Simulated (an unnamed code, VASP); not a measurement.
**Si in VASP and in the unnamed code**

```xyz
2
Lattice="0.0000 2.7155 2.7155 2.7155 0.0000 2.7155 2.7155 2.7155 0.0000" Properties=species:S:1:pos:R:3 pbc="T T T"
Si    2.7155    2.7155    2.7155
Si    4.0732    4.0732    4.0732
```

Alike in both runs: task single point; functional LDA; k mesh 6 × 6 × 6; occupations gaussian, width 0.1 eV; no spin polarisation.

|  | VASP | unnamed code |
| --- | --- | --- |
| version | VASP 6.6.1 | unnamed code |
| potentials or method | VASP PAW LDA potentials, release 64 (Si), cutoff 500 eV | scalar-relativistic, plane waves, PAW |
| valence electrons in the cell | 8 | 8 |

|  | VASP | unnamed code | unnamed code less VASP |
| --- | --- | --- | --- |
| gap on the k mesh at the Fermi level (eV) | 0.60 | 0.60 | +0.004 |
| least direct gap on the mesh (eV) | 2.52 | 2.52 | +0.002 |
| pressure (GPa) | -1.4 | -1.4 | -0.05 |

LDA's correlation is that of Perdew and Zunger in VASP and of Perdew and Wang (1992) in the unnamed code.

Run times:

|  | VASP | unnamed code |
| --- | --- | --- |
| wall time | not given | 0.42 s |
| run on | 1 core | 1 thread |
| processor | Intel Xeon Platinum 8488C (Sapphire Rapids) | Intel Xeon Platinum 8488C (Sapphire Rapids) |
| launch command | `mpirun -np 1 vasp_std > vasp.out` | `dft run input.yaml --threads 1 --pin off --max-ram 3072MiB --backend cpu --events-out ev --progress --plain --runs-dir out` |

Each time is that of a single run on a shared host, so it is rough. A run may also have computed things that aren't shown. The unnamed code was a development build. These times show the scale of the cost.
